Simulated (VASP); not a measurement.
Set up this calculation in VASP 6.6.1, as the native input.

```yaml
Task: single point
Functional: PBEsol
Potentials_or_basis: VASP PAW PBE potentials, release 64 (Co, Ti_sv)
Cutoff: 520 eV
k_mesh: 7 × 7 × 7
Occupations: fermi-dirac, width 0.05 eV
Spin: collinear spin, ferromagnetic start
Starting_moments: "[2.0, 2.0, 1.0, 1.0, 1.0, 1.0] μB"
Dipole_correction: no
Further_INCAR_settings: ALGO = Normal; EDIFF = 1e-06; NBANDS = 46
```

The structure of Ti2Co lies in POSCAR:

```
Ti2Co
1.0
    0.0000000000      3.4896911632      3.4896911632
    3.4896911632      0.0000000000      3.4896911632
    3.4896911632      3.4896911632      0.0000000000
Co Ti
2 4
Direct
    0.7500000000      0.7500000000      0.7500000000
    0.5000000000      0.5000000000      0.5000000000
    0.1250000000      0.6250000000      0.1250000000
    0.1250000000      0.1250000000      0.6250000000
    0.6250000000      0.1250000000      0.1250000000
    0.1250000000      0.1250000000      0.1250000000
```

These files were run (other wordings do the same):

INCAR

```
SYSTEM = Ti2Co
PREC = Accurate
ENCUT = 520
EDIFF = 1E-6
ISMEAR = -1
SIGMA = 0.05
LREAL = .False.
LASPH = .True.
NELM = 150
ALGO = Normal
ISIF = 2
LWAVE = .False.
LCHARG = .True.
ISPIN = 2
MAGMOM = 2 2 1 1 1 1
LORBIT = 11
LMAXMIX = 4
GGA = PS
LELF = .True.
LVHAR = .True.
NBANDS = 46
```

KPOINTS

```
regular mesh
0
Gamma
  7 7 7
  0 0 0
```

Potentials or basis: VASP PAW PBE potentials, release 64 (Co, Ti_sv).

The run is started by

```bash
$ cat potpaw_PBE.64/Co/POTCAR potpaw_PBE.64/Ti_sv/POTCAR > POTCAR
$ mpirun -np 1 vasp_std > vasp.out
```

It gave:

| Quantity | Value |
| --- | --- |
| Pressure | 0.0 GPa |
| Net moment | 1.78 μB per cell |
| Site moments | Co +0.99; Ti -0.00 μB |
| Valence electrons inside the program's atomic spheres | Co 7.97; Ti 10.61 |

Caveat: the PAW data sets were made with another functional, which shifts forces and pressure a little.

Run time: 4.5 min on 1 thread of Intel(R) Xeon(R) Platinum 8259CL CPU @ 2.50GHz (Skylake/Cascade Lake), with other jobs on the host, peak memory 0.34 GiB.
